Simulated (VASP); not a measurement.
# Si (a cell with a defect) in VASP: single point with PBE

Aim: the single point of Si (a cell with a defect) with PBE.

Program: VASP 6.6.1. These are calculated values, not measurements. Logs are shortened: lines on timing, memory, paths and dates and some standing lists are left out, and cuts for length are marked.

### Step 1. The cell of the first run

The cell holds a defect, 17 atoms: a = 7.679 Å, b = 7.679 Å, c = 7.679 Å, α = 60.00°, β = 60.00°, γ = 60.00°.

### Step 2. Single point, PBE

INCAR

```
SYSTEM = Si
PREC = Accurate
ENCUT = 400
EDIFF = 1E-6
ISMEAR = 0
SIGMA = 0.05
LREAL = .FALSE.
LASPH = .TRUE.
NELM = 120
ALGO = Normal
ISIF = 2
LWAVE = .FALSE.
LCHARG = .FALSE.
GGA = PE
NBANDS = 48
GGA_COMPAT = .FALSE.
```

KPOINTS

```
regular mesh
0
G
  2 2 2
  0 0 0
```

POSCAR

```
Si
1.0
    0.0000000000      5.4300000000      5.4300000000
    5.4300000000      0.0000000000      5.4300000000
    5.4300000000      5.4300000000      0.0000000000
Si
17
Direct
   -0.0191599448      0.0560560773     -0.0193735727
    0.1269188766      0.1331750460      0.1267045120
    0.0144633517     -0.0118508287      0.4977664825
    0.1269181400      0.1331759669      0.6113485267
    0.0093643646      0.5049046961      0.0091503683
    0.1069057090      0.6778589319      0.1066924494
    0.0093611418      0.5049075506      0.4747309392
    0.1517941068      0.6162762431      0.6150427256
    0.4979806630     -0.0118504604      0.0142491713
    0.6115627072      0.1331759669      0.1267037753
    0.4979824125     -0.0118474217      0.4977678637
    0.6455845304      0.0618261510      0.6453707182
    0.4749442910      0.5049074586      0.0091476059
    0.6152562615      0.6162767035      0.1515798343
    0.5192620626      0.4407860037      0.5190480663
    0.6152488950      0.6162787293      0.6150356354
    0.8114910681      0.5640988029      0.8112772560
```

Potentials or basis: VASP PAW PBE potentials, release 64 (Si).

Run with:

```
$ cat potpaw_PBE.64/Si/POTCAR > POTCAR
$ mpirun -np 1 vasp_std > vasp.out
```

OUTCAR:

```text
SYSTEM = Si
   PREC = Accurate
   ENCUT = 400
   EDIFF = 1E-6
   ISMEAR = 0
   LREAL = .FALSE.
   LASPH = .TRUE.
   NELM = 120
   ISIF = 2
   GGA = PE

 ion  position               nearest neighbor table
   1  0.981  0.056  0.981-   2 2.34  10 2.34   4 2.34   6 2.37
   2  0.127  0.133  0.127-   9 2.33   3 2.33   5 2.33   1 2.34
   3  0.014  0.988  0.498-   2 2.33   4 2.33   8 2.33  12 2.34
   4  0.127  0.133  0.611-   3 2.33  11 2.33   7 2.33   1 2.34
   5  0.009  0.505  0.009-   6 2.33   2 2.33  17 2.40   8 2.47  14 2.47
   6  0.107  0.678  0.107-   5 2.33   7 2.33  13 2.33   1 2.37
   7  0.009  0.505  0.475-   6 2.33   4 2.33  17 2.40  16 2.47   8 2.47
   8  0.152  0.616  0.615-  15 2.33   3 2.33  17 2.40   5 2.47   7 2.47
   9  0.498  0.988  0.014-   2 2.33  10 2.33  14 2.33  12 2.34
  10  0.612  0.133  0.127-   9 2.33  11 2.33  13 2.33   1 2.34
  11  0.498  0.988  0.498-  10 2.33   4 2.33  16 2.33  12 2.34
  12  0.646  0.062  0.645-   9 2.34   3 2.34  11 2.34  15 2.38  17 3.12
  13  0.475  0.505  0.009-   6 2.33  10 2.33  17 2.40  16 2.47  14 2.47
  14  0.615  0.616  0.152-  15 2.33   9 2.33  17 2.40   5 2.47  13 2.47
  15  0.519  0.441  0.519-  16 2.33   8 2.33  14 2.33  12 2.38
  16  0.615  0.616  0.615-  15 2.33  11 2.33  17 2.40  13 2.47   7 2.47
  17  0.811  0.564  0.811-   7 2.40  13 2.40   5 2.40  14 2.40   8 2.40  16 2.40  12 3.12

  LATTYP: Found a face centered cubic cell.
 ALAT       =    10.8600000000

  Lattice vectors:

 A1 = (   0.0000000000,   5.4300000000,   5.4300000000)
 A2 = (   5.4300000000,   0.0000000000,   5.4300000000)
 A3 = (   5.4300000000,   5.4300000000,   0.0000000000)

Analysis of symmetry for initial positions (statically):
=====================================================================
 Subroutine PRICEL returns:
 Original cell was already a primitive cell.

 Routine SETGRP: Setting up the symmetry group for a
 face centered cubic supercell.

 Subroutine GETGRP returns: Found  6 space group operations
 (whereof  1 operations were pure point group operations)
 out of a pool of 48 trial point group operations.

The static configuration has the point symmetry C_1 .
 The point group associated with its full space group is C_3v.

Analysis of symmetry for dynamics (positions and initial velocities):
=====================================================================
 Subroutine PRICEL returns:
 Original cell was already a primitive cell.

 Routine SETGRP: Setting up the symmetry group for a
 face centered cubic supercell.

 Subroutine GETGRP returns: Found  6 space group operations
 (whereof  1 operations were pure point group operations)
 out of a pool of 48 trial point group operations.

The dynamic configuration has the point symmetry C_1 .
 The point group associated with its full space group is C_3v.

 Subroutine INISYM returns: Found  6 space group operations
 (whereof  1 operations are pure point group operations),
 and found     1 'primitive' translations

----------------------------------------------------------------------------------------

                                     Primitive cell

  volume of cell :     320.2060

  direct lattice vectors                    reciprocal lattice vectors
     0.000000000  5.430000000  5.430000000    -0.092081031  0.092081031  0.092081031
     5.430000000  0.000000000  5.430000000     0.092081031 -0.092081031  0.092081031
     5.430000000  5.430000000  0.000000000     0.092081031  0.092081031 -0.092081031

  length of vectors
     7.679179644  7.679179644  7.679179644     0.159489025  0.159489025  0.159489025

  position of ions in fractional coordinates (direct lattice)
     0.980840055  0.056056077  0.980626427
     0.126918877  0.133175046  0.126704512
     0.014463352  0.988149171  0.497766482
     0.126918140  0.133175967  0.611348527
     0.009364365  0.504904696  0.009150368
     0.106905709  0.677858932  0.106692449
[... 9 lines left out ...]
     0.615248895  0.616278729  0.615035635
     0.811491068  0.564098803  0.811277256

  ion indices of the primitive-cell ions
   primitive index   ion index
                 1           1
                 2           2
                 3           3
                 4           4
                 5           5
                 6           6
[... 9 lines left out ...]
                16          16
                17          17

----------------------------------------------------------------------------------------

 KPOINTS: regular mesh

Automatic generation of k-mesh.
 Grid dimensions read from file:
 generate k-points for:    2    2    2

 Generating k-lattice:

  Cartesian coordinates                     Fractional coordinates (reciprocal lattice)
    -0.046040516  0.046040516  0.046040516     0.500000000  0.000000000  0.000000000
     0.046040516 -0.046040516  0.046040516     0.000000000  0.500000000  0.000000000
     0.046040516  0.046040516 -0.046040516     0.000000000  0.000000000  0.500000000

  Length of vectors
     0.079744512  0.079744512  0.079744512

  Shift w.r.t. Gamma in fractional coordinates (k-lattice)
     0.000000000  0.000000000  0.000000000

 Subroutine IBZKPT returns following result:
 ===========================================

 Found      4 irreducible k-points:

 Following reciprocal coordinates:
            Coordinates               Weight
  0.000000  0.000000  0.000000      1.000000
  0.500000  0.000000  0.000000      3.000000
  0.000000  0.500000  0.000000      1.000000
  0.500000  0.500000  0.000000      3.000000
   k-points           NKPTS =      4   k-points in BZ     NKDIM =      4   number of bands    NBANDS=     48
   number of dos      NEDOS =    301   number of ions     NIONS =     17
   total plane-waves  NPLWV = 125000
   dimension x,y,z NGX =    50 NGY =   50 NGZ =   50
   dimension x,y,z NGXF=   100 NGYF=  100 NGZF=  100
   ions per type =              17
   NGX,Y,Z   is equivalent  to a cutoff of  10.82, 10.82, 10.82 a.u.
   NGXF,Y,Z  is equivalent  to a cutoff of  21.65, 21.65, 21.65 a.u.
 SYSTEM =  Si
   PREC   = accura    normal or accurate (medium, high low for compatibility)
   ISTART =      0    job   : 0-new  1-cont  2-samecut
   ICHARG =      2    charge: 1-file 2-atom 10-const
   ISPIN  =      1    spin polarized calculation?
   LNONCOLLINEAR =      F non collinear calculations
   LSORBIT =      F    spin-orbit coupling
   LASPH  =      T    aspherical Exc in radial PAW
   ENCUT  =  400.0 eV  29.40 Ry    5.42 a.u.  12.52 12.52 12.52*2*pi/ulx,y,z
   NELM   =    120;   NELMIN=  2; NELMDL= -5     # of ELM steps
   EDIFF  = 0.1E-05   stopping-criterion for ELM
   LREAL  =      F    real-space projection
   EDIFFG = 0.1E-04   stopping-criterion for IOM
   NSW    =      0    number of steps for IOM
   IBRION =     -1    ionic relax: 0-MD 1-quasi-New 2-CG
   NFREE  =      0    steps in history (QN), initial steepest desc. (CG)
   ISIF   =      2    stress and relaxation
   ISYM   =      2    0-nonsym 1-usesym 2-fastsym
   POTIM  = 0.5000    time-step for ionic-motion
   TEBEG  =    0.0;   TEEND  =   0.0 temperature during run
   PSTRESS=    0.0 pullay stress
   NELECT =      68.0000    total number of electrons
   NUPDOWN=      -1.0000    fix difference up-down
   EMIN   =  10.00;   EMAX   =-10.00  energy-range for DOS
   EFERMI =   0.00;   METHOD = LEGACY
   ISMEAR =     0;   SIGMA  =   0.05  broadening in eV -4-tet -1-fermi 0-gaus
   EFERMI_NEDOS =   21; number of points for ismear=-14 and -15
   IALGO  =     38    algorithm
   IMIX   =      4    mixing-type and parameters
     AMIX     =   0.40;   BMIX     =  1.00
     AMIX_MAG =   1.60;   BMIX_MAG =  1.00
  volume/ion in A,a.u.               =      18.84       127.11
  Fermi-wavevector in a.u.,A,eV,Ry     =   0.976715  1.845724 12.979587  0.953973
  Thomas-Fermi vector in A             =   2.107356
   LORBIT       =      0    0 simple, 1 ext, 2 COOP (PROOUT), +10 PAW based schemes
   GGA     = PE    functional components
   LHFCALC =     F    Hartree Fock is set to
   AEXX    =    0.0000 exact exchange contribution
   IVDW    =     0    specifies the selected vdW correction
   LEPSILON=     F    determine dielectric tensor
   LRPA    =     F    only Hartree local field effects (RPA)
 non-spin polarized calculation
 Gauss-broadening in eV      SIGMA  =   0.05
  energy-cutoff  :      400.00
  volume of cell :      320.21
 maximum number of plane-waves:      5817
   NGX = 25   NGY = 25   NGZ = 25

 number of electron      67.9999999 magnetization

 Free energy of the ion-electron system (eV)
  ---------------------------------------------------
  ext. energy  EPLUGINS =         0.00000000
  ---------------------------------------------------
  free energy    TOTEN  =       -87.67467768 eV

  energy without entropy =      -87.66809216  energy(sigma->0) =      -87.67138492

 E-fermi :   6.7004     XC(G=0):  -9.6929

 val. band max:        6.6774891379   @ k =   0.0000   0.5000   0.0000
 cond. band min:       6.7402489610   @ k =   0.0000   0.0000   0.0000
 fundamental gap:      0.0627598230
 Fermi energy:         6.7003818291

 k-point     1 :       0.0000    0.0000    0.0000
  band No.  band energies     occupation
      1      -6.2125      2.00000
      2      -3.8761      2.00000
      3      -3.6309      2.00000
      4      -3.6308      2.00000
      5      -3.3747      2.00000
      6      -2.5228      2.00000
[... 38 lines left out ...]
     45       8.7403      0.00000
     46       8.8352      0.00000

 k-point     2 :       0.5000    0.0000    0.0000
  band No.  band energies     occupation
      1      -5.7334      2.00000
      2      -4.9996      2.00000
      3      -3.5866      2.00000
      4      -3.4381      2.00000
      5      -3.1843      2.00000
      6      -3.0179      2.00000
[... 38 lines left out ...]
     45       9.5203      0.00000
     46      10.1252      0.00000

 k-point     3 :       0.0000    0.5000    0.0000
  band No.  band energies     occupation
      1      -5.8129      2.00000
      2      -4.8677      2.00000
      3      -3.4040      2.00000
      4      -3.4038      2.00000
      5      -3.3452      2.00000
      6      -2.9900      2.00000
[... 38 lines left out ...]
     45       9.8155      0.00000
     46      10.1774      0.00000

 k-point     4 :       0.5000    0.5000    0.0000
  band No.  band energies     occupation
      1      -5.6040      2.00000
      2      -4.6987      2.00000
      3      -4.0687      2.00000
      4      -3.8786      2.00000
      5      -3.7892      2.00000
      6      -3.6056      2.00000
[... 38 lines left out ...]
     45      10.4027      0.00000
     46      10.4235      0.00000
 [bands above 46 left out]

------------------------ aborting loop because EDIFF is reached ----------------------------------------

  FORCE on cell =-STRESS in cart. coord.  units (eV):
  Direction    XX          YY          ZZ          XY          YZ          ZX
  --------------------------------------------------------------------------------------
  -------------------------------------------------------------------------------------
  Total        9.2733797      9.2733797      9.2733797      0.8401466      0.8401466     -0.8401466
  in kB       46.4001238     46.4001238     46.4001238      4.2037431      4.2037431     -4.2037431
  external PRESSURE =      46.4001238 kB  Pullay stress =       0.0000000 kB

 VOLUME and BASIS-vectors are now :
 -----------------------------------------------------------------------------
  energy-cutoff  :      400.00
  volume of cell :      320.21
      direct lattice vectors                 reciprocal lattice vectors
     0.000000000  5.430000000  5.430000000    -0.092081031  0.092081031  0.092081031
     5.430000000  0.000000000  5.430000000     0.092081031 -0.092081031  0.092081031
     5.430000000  5.430000000  0.000000000     0.092081031  0.092081031 -0.092081031

 POSITION                                       TOTAL-FORCE (eV/Angst)
 -----------------------------------------------------------------------------------
      5.62919     10.65076      5.63035        -0.001898      0.001898     -0.001898
      1.41115      1.37718      1.41231         0.001008     -0.001732      0.001008
      8.06852      2.78141      5.44419        -0.001383      0.001383     -0.000257
      4.04277      4.00879      1.41231         0.001732     -0.001008      0.001008
      2.79132      0.10053      2.79248        -0.001145     -0.006854     -0.001145
      4.26011      1.15984      4.26127        -0.005175      0.005175     -0.005175
[... 9 lines left out ...]
      6.68604      6.68045      6.68719         0.000111      0.004243      0.000111
      7.46829      8.81163      7.46945         0.003437     -0.003437      0.003437
 -----------------------------------------------------------------------------------
    total drift:                                0.000731      0.000457     -0.000382

  FREE ENERGIE OF THE ION-ELECTRON SYSTEM (eV)
  ---------------------------------------------------
  free  energy   TOTEN  =       -87.6746776770 eV

  energy  without entropy=      -87.6680921596  energy(sigma->0) =      -87.67138492
```

Wall time 81 s (1 thread of Intel Xeon 8481C, shared host); peak memory 0.33 GiB.

What came out:

```
Free energy            : -87.6747 eV
Pressure               : 4.6 GPa
Largest force          : 0.009 eV/Å
Band gap on the k mesh : 0.06 eV
```

Forces in eV/Å, atoms in the order of the input:
```
Si  -0.002  0.002 -0.002
Si   0.001 -0.002  0.001
Si  -0.001  0.001  0.000
Si   0.002 -0.001  0.001
Si  -0.001 -0.007 -0.001
Si  -0.005  0.005 -0.005
Si   0.007  0.001 -0.001
Si   0.000  0.000 -0.004
Si   0.000  0.001 -0.001
Si   0.001 -0.001  0.002
Si  -0.001  0.000 -0.001
Si  -0.001  0.001 -0.001
Si  -0.001  0.001  0.007
Si  -0.004  0.000  0.000
Si   0.003 -0.003  0.003
Si   0.000  0.004  0.000
Si   0.003 -0.003  0.003
```

Caveat: the k points lie up to 0.50 Å⁻¹ apart.
